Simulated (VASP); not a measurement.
# SrOs2 (P-3m1) in VASP: a series of runs, part 2 of 2

VASP 6.6.1.

## Step 3: Relaxation of cell and atoms, PBE

The input, INCAR:

```
SYSTEM = SrOs2
PREC = Accurate
ENCUT = 600
EDIFF = 1E-6
ISMEAR = 0
SIGMA = 0.1
LREAL = .False.
LASPH = .True.
NELM = 100
ALGO = Fast
ISIF = 3
LWAVE = .False.
LCHARG = .False.
GGA = PE
IBRION = 2
NSW = 100
EDIFFG = -0.01
```

The input, KPOINTS:

```
regular mesh
0
Gamma
  12 12 10
  0 0 0
```

The input, POSCAR:

```
SrOs2
1.0
    4.1347328063      0.0000000000      0.0000000000
   -2.0673664031      3.5807836481      0.0000000000
    0.0000000000      0.0000000000      5.0527866755
Sr Os
1 2
Direct
    0.0000000000      0.0000000000      0.0000000000
    0.3333333333      0.6666666667      0.4858151593
    0.6666666667      0.3333333333      0.5141848407
```

Potentials or basis: VASP PAW PBE potentials, release 64 (Sr_sv, Os).

Launch:

```bash
$ cat potpaw_PBE.64/Sr_sv/POTCAR potpaw_PBE.64/Os/POTCAR > POTCAR
$ mpirun -np 1 vasp_std > vasp.out
```

OUTCAR:

```text
SYSTEM = SrOs2
   PREC = Accurate
   ENCUT = 600
   EDIFF = 1E-6
   ISMEAR = 0
   LREAL = .False.
   LASPH = .True.
   NELM = 100
   ISIF = 3
   GGA = PE
   IBRION = 2
   NSW = 100
   EDIFFG = -0.01

 ion  position               nearest neighbor table
   1  0.000  0.000  0.000-   2 3.42   3 3.42   2 3.42   3 3.42   3 3.42   2 3.42   3 3.53   2 3.53
                             2 3.53   3 3.53   3 3.53   2 3.53
   2  0.333  0.667  0.486-   3 2.39   3 2.39   3 2.39   1 3.42   1 3.42   1 3.42   1 3.53   1 3.53
                             1 3.53
   3  0.667  0.333  0.514-   2 2.39   2 2.39   2 2.39   1 3.42   1 3.42   1 3.42   1 3.53   1 3.53
                             1 3.53

  LATTYP: Found a hexagonal cell.
 ALAT       =     4.1347328063
 C/A-ratio  =     1.2220346301

  Lattice vectors:

 A1 = (   4.1347328063,   0.0000000000,   0.0000000000)
 A2 = (  -2.0673664031,   3.5807836481,   0.0000000000)
 A3 = (   0.0000000000,   0.0000000000,   5.0527866755)

Analysis of symmetry for initial positions (statically):
=====================================================================
 Subroutine PRICEL returns:
 Original cell was already a primitive cell.

 Routine SETGRP: Setting up the symmetry group for a
[... 183 lines left out ...]
  external PRESSURE =      -4.8268801 kB  Pullay stress =       0.0000000 kB
[... 92 lines left out ...]
  FREE ENERGIE OF THE ION-ELECTRON SYSTEM (eV)
  ---------------------------------------------------
  free  energy   TOTEN  =       -23.1651511991 eV

  energy  without entropy=      -23.1566238686  energy(sigma->0) =      -23.16088753

[... ionic steps 4 to 8 ...]

--------------------------------------- Ionic step        9  -------------------------------------------

 number of electron      25.9999999 magnetization

------------------------ aborting loop because EDIFF is reached ----------------------------------------
[... 69 lines left out ...]
--------------------------------------- Ionic step       11  -------------------------------------------

 number of electron      25.9999999 magnetization

 Free energy of the ion-electron system (eV)
  ---------------------------------------------------
  ext. energy  EPLUGINS =         0.00000000
  ---------------------------------------------------
  free energy    TOTEN  =       -23.17136057 eV

  energy without entropy =      -23.16161332  energy(sigma->0) =      -23.16648694

 E-fermi :   3.6904     XC(G=0): -10.3965

 val. band max:        3.6881193992   @ k =   0.5000  -0.0000   0.5000
 cond. band min:       3.6932974555   @ k =   0.0000   0.1667   0.3000
 fundamental gap:      0.0051780564
 Fermi energy:         3.6904097292

 k-point     1 :       0.0000    0.0000    0.0000
  band No.  band energies     occupation
      1     -30.8424      2.00000
      2     -12.8580      2.00000
      3     -12.8082      2.00000
      4     -12.8082      2.00000
      5      -3.1402      2.00000
      6       0.2053      2.00000
[... 457 lines left out ...]
      4     -12.8222      2.00000
      5      -2.6408      2.00000
      6       0.0557      2.00000
[... 9 lines left out ...]
     16       5.4389      0.00000
     17       7.2131      0.00000

 [... further k-points ...]
[... 5 lines left out ...]
  --------------------------------------------------------------------------------------
  -------------------------------------------------------------------------------------
  Total       -0.0010936     -0.0010936      0.0135194     -0.0000000      0.0000000      0.0000000
  in kB       -0.0236287     -0.0236287      0.2920916     -0.0000000      0.0000000      0.0000000
  external PRESSURE =       0.0816114 kB  Pullay stress =       0.0000000 kB
[... 18 lines left out ...]
  FREE ENERGIE OF THE ION-ELECTRON SYSTEM (eV)
  ---------------------------------------------------
  free  energy   TOTEN  =       -23.1713605722 eV

  energy  without entropy=      -23.1616133160  energy(sigma->0) =      -23.16648694

 reached required accuracy - stopping structural energy minimisation
```

OSZICAR:

```text
N       E                     dE             d eps       ncg     rms          rms(c)
DAV:   1     0.173945583197E+03    0.17395E+03   -0.13446E+04  5508   0.159E+03
[... 111 lines left out ...]
       N       E                     dE             d eps       ncg     rms          rms(c)
DAV:   1    -0.231717795546E+02   -0.44800E-03   -0.12457E-02  5995   0.797E-01    0.142E-01
RMM:   2    -0.231713789106E+02    0.40064E-03   -0.86454E-04  5604   0.206E-01    0.456E-02
RMM:   3    -0.231713674640E+02    0.11447E-04   -0.35564E-04  6033   0.111E-01    0.216E-02
RMM:   4    -0.231713620049E+02    0.54590E-05   -0.37323E-05  6458   0.467E-02    0.114E-02
RMM:   5    -0.231713604130E+02    0.15919E-05   -0.16916E-05  6503   0.259E-02    0.149E-02
RMM:   6    -0.231713605722E+02   -0.15921E-06   -0.47100E-06  4506   0.133E-02
  11 F= -.23171361E+02 E0= -.23166487E+02  d E =-.287394E-04
```

CONTCAR:

```text
SrOs2
   1.00000000000000
     4.1123664165746119   -0.0000000000003141    0.0000000000000000
    -2.0561832082378486    3.5614137864073006   -0.0000000000000000
    -0.0000000000000000   -0.0000000000000000    5.0632965679033379
  Sr              Os
     1     2
Direct
     0.0000000000000000    0.0000000000000000    1.0000000000000000
     0.3333333332999970    0.6666666667000030    0.4751717340552660
     0.6666666667000030    0.3333333332999970    0.5248282659447340

  0.00000000E+00  0.00000000E+00  0.00000000E+00
  0.00000000E+00  0.00000000E+00  0.00000000E+00
  0.00000000E+00  0.00000000E+00  0.00000000E+00
```

It took 12 min on 1 thread of Intel Xeon 6975P-C (Granite Rapids), shared host; peak memory 0.45 GiB.

What came out:

* Free energy: -23.1714 eV
* Relaxed volume: 24.72 Å³/atom
* Relaxed cell: a = 4.112 Å, b = 4.112 Å, c = 5.063 Å, α = 90.00°, β = 90.00°, γ = 120.00°
* Space group after relaxing (to 0.1 Å): P-3m1 (No. 164)
* Energy gained by relaxing: 2.3 meV/atom
* Ionic steps: 11
* Pressure after relaxing: 0.0 GPa
* Largest force after relaxing: 0.007 eV/Å
* Band gap on the k mesh: zero (bands 13 and 14 overlap by 1.21 eV)

Forces on the atoms (eV/Å):
```
Sr   0.000  0.000  0.000
Os   0.000  0.000  0.007
Os   0.000  0.000 -0.007
```

The path:
```
step  energy change (eV)  largest force (eV/Å)  pressure (GPa)  volume (Å³)
   1              0.0000                0.0904           -0.48        74.81
   2              0.0002                0.1373            0.90        74.00
   3             -0.0008                0.1121            0.17        74.42
   4             -0.0023                0.1092            0.19        74.30
   5             -0.0051                0.0504            0.24        73.94
   6             -0.0052                0.0200            0.25        73.83
   7             -0.0063                0.0082           -0.03        74.02
   8             -0.0066                0.0283           -0.29        74.20
   9             -0.0064                0.0189            0.48        73.93
  10             -0.0070                0.0060            0.08        74.07
  11             -0.0070                0.0067            0.01        74.16
```

Final structure:
```
CELL_PARAMETERS angstrom
4.11237 0.00000 0.00000
-2.05618 3.56141 0.00000
0.00000 0.00000 5.06330
ATOMIC_POSITIONS crystal
Sr 0.00000 0.00000 0.00000
Os 0.33333 0.66667 0.47517
Os 0.66667 0.33333 0.52483
```

Caveat: spin-orbit coupling is left out, which moves the levels of the heavy elements.
